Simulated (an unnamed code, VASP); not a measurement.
## Two plane-wave programs on MoS2

```xyz
6
Lattice="3.1494 0.0000 0.0000 -1.5747 2.7274 0.0000 0.0000 0.0000 12.0932" Properties=species:S:1:pos:R:3 pbc="T T T"
Mo    1.5747    0.9091    3.0233
Mo    0.0000    1.8183    9.0699
S     1.5747    0.9091    7.5040
S     0.0000    1.8183    4.5891
S     1.5747    0.9091   10.6357
S     0.0000    1.8183    1.4574
```

Alike in both runs: functional PBE; dispersion D3(BJ); k mesh 12 × 12 × 4; occupations gaussian, width 0.02 eV; no spin polarisation.

The unnamed code relaxed the structure, and its values are those at the end. VASP's run is a single point on that final structure, the one shown.

|  | VASP | unnamed code |
| --- | --- | --- |
| version | VASP 6.6.1 | unnamed code |
| potentials or method | VASP PAW PBE potentials, release 64 (Mo_sv, S) | scalar-relativistic, plane waves, PAW |
| plane-wave cutoff (eV) | 520 | 420 |
| valence electrons in the cell | 52 | 52 |

The unnamed code gave:

```
gap on the k mesh at the Fermi level (eV) : 0.79
least direct gap on the mesh (eV)         : 1.70
pressure (GPa)                            : 0.0
rms of the force components (eV/Å)        : 0.000
```

**Question.** What did VASP give for the same quantities?

**Answer.** gap on the k mesh at the Fermi level (eV): 0.80; least direct gap on the mesh (eV): 1.70; pressure (GPa): -0.2; rms of the force components (eV/Å): 0.006.

Cost of the runs:

|  | unnamed code | VASP |
| --- | --- | --- |
| wall time | 2.9 s | not given |
| run on | 4 threads | 1 core |
| processor | Intel Xeon 6975P-C (Granite Rapids) | Intel Xeon Platinum 8488C (Sapphire Rapids) |
| launch command | `dft run input.yaml --threads 4 --pin off --max-ram 10240MiB --backend cpu --events-out ev --progress --plain --runs-dir out` | `mpirun -np 1 vasp_std > vasp.out` |

Each run was timed once on a host shared with other jobs, which can slow it. The unnamed code's time covers its whole relaxation, of 2 steps. The unnamed code was a development build. These times show the scale of the cost.
